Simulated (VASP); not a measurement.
Set up this calculation in VASP 6.6.1, as the native input.

* Task: single point
* Functional: PBE
* Potentials or basis: VASP PAW PBE potentials, release 64 (Sc_sv, Ti_sv, Te)
* Cutoff: 500 eV
* k mesh: 4 × 4 × 3
* Occupations: gaussian, width 0.2 eV
* Spin: no spin polarisation
* Dipole correction: no
* Further INCAR settings: ALGO = Normal; EDIFF = 1e-06; NBANDS = 28

The structure of ScTiTe3 lies in POSCAR:

```
ScTiTe3
1.0
    4.5019559376      0.0000000026      0.0000000000
   -2.2509779711      3.8988082074      0.0000000000
    0.0000000000      0.0000000000      8.9503734529
Sc Ti Te
1 1 3
Direct
    0.3333333333      0.6666666667      0.0000000000
    0.0000000000      0.0000000000      0.5000000000
    0.6666666667      0.3333333333      0.3210163544
    0.6666666667      0.3333333333      0.6789836456
    0.0000000000      0.0000000000      0.0000000000
```

The cell was generated, and may not be a known phase.

These files were run (other wordings do the same):

INCAR

```
PREC     = Accurate       # precision mode
ENCUT    = 500            # plane-wave cutoff, eV
EDIFF    = 1E-6           # SCF threshold, eV
ISMEAR   = 0              # smearing method
SIGMA    = 0.2            # smearing width, eV
LREAL    = F              # projectors in reciprocal space
LASPH    = T              # aspherical terms in the spheres
NELM     = 120            # most SCF steps
ALGO     = Normal         # electronic algorithm
ISIF     = 2              # what is computed and relaxed
LWAVE    = F              # write WAVECAR
LCHARG   = F              # write CHGCAR
GGA      = PE             # functional
NBANDS   = 28             # bands
GGA_COMPAT= F
```

KPOINTS

```
Automatic mesh
0
Gamma
  4 4 3
```

Potentials or basis: VASP PAW PBE potentials, release 64 (Sc_sv, Ti_sv, Te).

The run is started by

```console
$ cat potpaw_PBE.64/Sc_sv/POTCAR potpaw_PBE.64/Ti_sv/POTCAR potpaw_PBE.64/Te/POTCAR > POTCAR
$ mpirun -np 1 vasp_std > vasp.out
```

Results of the run:

The pressure is 0.2 GPa. The largest force is 0.005 eV/Å and the band gap on the k mesh is zero (an odd number of electrons rules out a gap without spin polarisation).

Caveat: the k points lie up to 0.40 Å⁻¹ apart, too coarse for converged energies and pressures of a metal; spin-orbit coupling is left out, which moves the levels of the heavy elements; an odd number of electrons without spin polarisation forces a metal; a magnetic or distorted state may lie lower.

It used 68 s of CPU time on 1 thread of Intel(R) Xeon(R) Processor (Emerald Rapids), with other jobs on the host.
